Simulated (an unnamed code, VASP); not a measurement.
# One calculation of BiSb3O2, two programs

The input INCAR:

```
SYSTEM = BiSb3O2
PREC = Accurate
ENCUT = 600
EDIFF = 1E-6
ISMEAR = 0
SIGMA = 0.1
LREAL = .FALSE.
LASPH = .TRUE.
NELM = 80
ALGO = Normal
ISIF = 3
LWAVE = .FALSE.
LCHARG = .FALSE.
GGA = PE
IBRION = 2
NSW = 90
EDIFFG = -0.04
```

KPOINTS

```
regular mesh
0
G
  4 4 4
  0 0 0
```

Contents of POSCAR:

```
BiSb3O2
1.0
    0.0000000000      5.4094454900      5.4094454900
    5.4094454900      0.0000000000      5.4094454900
    5.4094454900      5.4094454900      0.0000000000
Sb Bi O
6 2 4
Direct
    0.1250000000      0.1250000000      0.1250000000
    0.1250000000      0.1250000000      0.6250000000
    0.1250000000      0.6250000000      0.1250000000
    0.6250000000      0.1250000000      0.1250000000
    0.5000000000      0.5000000000      0.5000000000
    0.7500000000      0.7500000000      0.7500000000
    0.0000000000      0.0000000000      0.0000000000
    0.2500000000      0.2500000000      0.2500000000
    0.6250000000      0.6250000000      0.6250000000
    0.6250000000      0.6250000000      0.1250000000
    0.6250000000      0.1250000000      0.6250000000
    0.1250000000      0.6250000000      0.6250000000
```

Input for the unnamed code:

```yaml
crystal:
  lattice:
    - [0.0, 5.40944549, 5.40944549]
    - [5.40944549, 0.0, 5.40944549]
    - [5.40944549, 5.40944549, 0.0]
  atoms:
    - { symbol: Sb, position: [0.125, 0.125, 0.125] }
    - { symbol: Sb, position: [0.125, 0.125, 0.625] }
    - { symbol: Sb, position: [0.125, 0.625, 0.125] }
    - { symbol: Sb, position: [0.625, 0.125, 0.125] }
    - { symbol: Sb, position: [0.5, 0.5, 0.5] }
    - { symbol: Sb, position: [0.75, 0.75, 0.75] }
    - { symbol: Bi, position: [0.0, 0.0, 0.0] }
    - { symbol: Bi, position: [0.25, 0.25, 0.25] }
    - { symbol: O, position: [0.625, 0.625, 0.625] }
    - { symbol: O, position: [0.625, 0.625, 0.125] }
    - { symbol: O, position: [0.625, 0.125, 0.625] }
    - { symbol: O, position: [0.125, 0.625, 0.625] }
basis:
  ecutwfc: 420
kpoints:
  mp_grid: { grid: [4, 4, 4] }
hamiltonian:
  xc: pbe
scf:
  occupations: { method: gaussian, width: 0.1 }
  lower_state_search: "off"
output:
  forces: true
  stress: true
  eigenvalues: true
relax:
  adjacent_minimum: "off"
  f_tol: 0.04
  max_steps: 70
  cell: { stress_tol: 0.4 }
```

Alike in both runs: task relaxation of cell and atoms; functional PBE; k mesh 4 × 4 × 4; occupations gaussian, width 0.1 eV; no spin polarisation.

|  | VASP | unnamed code |
| --- | --- | --- |
| version | VASP 6.6.1 | unnamed code |
| potentials or method | VASP PAW PBE potentials, release 64 (Sb, Bi_d, O), cutoff 600 eV | scalar-relativistic, plane waves, PAW |
| valence electrons in the cell | 84 | 144 |

VASP gave:

```
gap on the k mesh at the Fermi level, each at its own relaxed structure (eV)  : none
relaxed volume (Å³/atom)                                                      : 37.62
relaxed length of the cell vector where the two differ most in proportion (Å) : 8.610
```

Problem. Which values does the unnamed code return?

Solution. gap on the k mesh at the Fermi level, each at its own relaxed structure (eV): none; relaxed volume (Å³/atom): 37.78; relaxed length of the cell vector where the two differ most in proportion (Å): 8.623.

A gap of «none» marks a metal or a gap that the smearing closes. VASP's potentials hold 84 valence electrons a cell and the unnamed code's 144, so a difference there can come from the potentials and not from the codes.

Spin-orbit coupling is off throughout. Noted on VASP's run: the volume moved by over 15 %.

Time and hardware:

- unnamed code: 125 s of wall time on 1 thread of an Intel Xeon Platinum 8488C (Sapphire Rapids), started by `dft run input.yaml --threads 1 --pin off --max-ram 2560MiB --backend cpu --events-out ev --progress --plain --runs-dir out`.

Each run was timed once on a shared host, so it is rough. The unnamed code's time covers its whole relaxation, of 8 steps. The unnamed code was a development build.
